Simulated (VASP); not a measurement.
Set up this calculation in VASP 6.6.1, as the native input.

| Item | Value |
| --- | --- |
| Task | single point |
| Functional | PBE |
| Potentials or basis | VASP PAW PBE potentials, release 64 (Ga_d, Sb) |
| Cutoff | 520 eV |
| k mesh | 13 × 13 × 13 |
| Occupations | fermi-dirac, width 0.05 eV |
| Spin | no spin polarisation |
| Dipole correction | no |
| Further INCAR settings | ALGO = Normal; EDIFF = 1e-07; NBANDS = 16 |

The structure of GaSb (rocksalt type) lies in POSCAR:

```
GaSb
1.0
    0.0000000000      2.8985949245      2.8985949245
    2.8985949245      0.0000000000      2.8985949245
    2.8985949245      2.8985949245      0.0000000000
Ga Sb
1 1
Direct
    0.0000000000      0.0000000000      0.0000000000
    0.5000000000      0.5000000000      0.5000000000
```

One way to write it, as run:

INCAR

```
PREC = Accurate
ENCUT = 520
EDIFF = 1E-7
ISMEAR = -1
SIGMA = 0.05
LREAL = F
LASPH = T
NELM = 80
ALGO = Normal
ISIF = 2
LWAVE = F
LCHARG = F
GGA = PE
NBANDS = 16
```

KPOINTS

```
Automatic mesh
0
Gamma
  13 13 13
```

Potentials or basis: VASP PAW PBE potentials, release 64 (Ga_d, Sb).

Launch:

```sh
$ cat potpaw_PBE.64/Ga_d/POTCAR potpaw_PBE.64/Sb/POTCAR > POTCAR
$ mpirun -np 1 vasp_std > vasp.out
```

It gave:

The pressure is 0.0 GPa and the band gap on the k mesh is zero (bands 9 and 10 overlap by 3.15 eV).

Caveat: spin-orbit coupling is left out, which moves the levels of the heavy elements.

It took 22 s on 1 thread of Intel(R) Xeon(R) 6975P-C (Granite Rapids), with other jobs on the host, peak memory 0.21 GiB.
